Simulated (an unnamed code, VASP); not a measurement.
**BaBe: VASP beside the unnamed code**

```xyz
4
Lattice="0.0000 3.5142 5.1836 3.0695 0.0000 5.1836 3.0695 3.5142 0.0000" Properties=species:S:1:pos:R:3 pbc="T T T"
Ba    1.5348    0.0000    2.5918
Ba    1.5348    3.5142    2.5918
Be    3.0695    3.5142    1.2959
Be    3.0695    3.5142    9.0714
```

Alike in both runs: task relaxation of cell and atoms; functional PBE; k mesh 4 × 4 × 4; occupations gaussian, width 0.1 eV; no spin polarisation.

```csv
,VASP,unnamed code
version,VASP 6.6.1,unnamed code
potentials or method,"VASP PAW PBE potentials, release 64 (Ba_sv, Be), cutoff 600 eV","scalar-relativistic, plane waves, PAW"
valence electrons in the cell,24,24
```

The unnamed code gave:

| Property | Result |
| --- | --- |
| gap on the k mesh at the Fermi level, each at its own relaxed structure (eV) | none |
| relaxed volume (Å³/atom) | 48.04 |
| relaxed length of the cell vector where the two differ most in proportion (Å) | 6.328 |

Q: What did VASP give for the same quantities?

A: gap on the k mesh at the Fermi level, each at its own relaxed structure (eV): none; relaxed volume (Å³/atom): 48.32; relaxed length of the cell vector where the two differ most in proportion (Å): 6.374.

A gap of «none» marks a metal or a gap that the smearing closes.

The k mesh is coarse, so the values compare programs but aren't converged. Spin-orbit coupling is off throughout. Noted on VASP's run: the volume moved by over 15 %.

Cost of the runs:

|  | VASP | unnamed code |
| --- | --- | --- |
| wall time | not given | 47 s |
| run on | 1 core | 1 thread |
| processor | Intel Xeon 6975P-C (Granite Rapids) | Arm Neoverse V2 |
| launch command | `mpirun -np 1 vasp_std > vasp.out` | `dft run input.yaml --threads 1 --pin off --max-ram 2560MiB --backend cpu --events-out ev --progress --plain --runs-dir out` |

Each time is that of a single run on a host shared with other jobs, which can slow it. The unnamed code's time covers its whole relaxation, of 17 steps. The unnamed code was a development build.
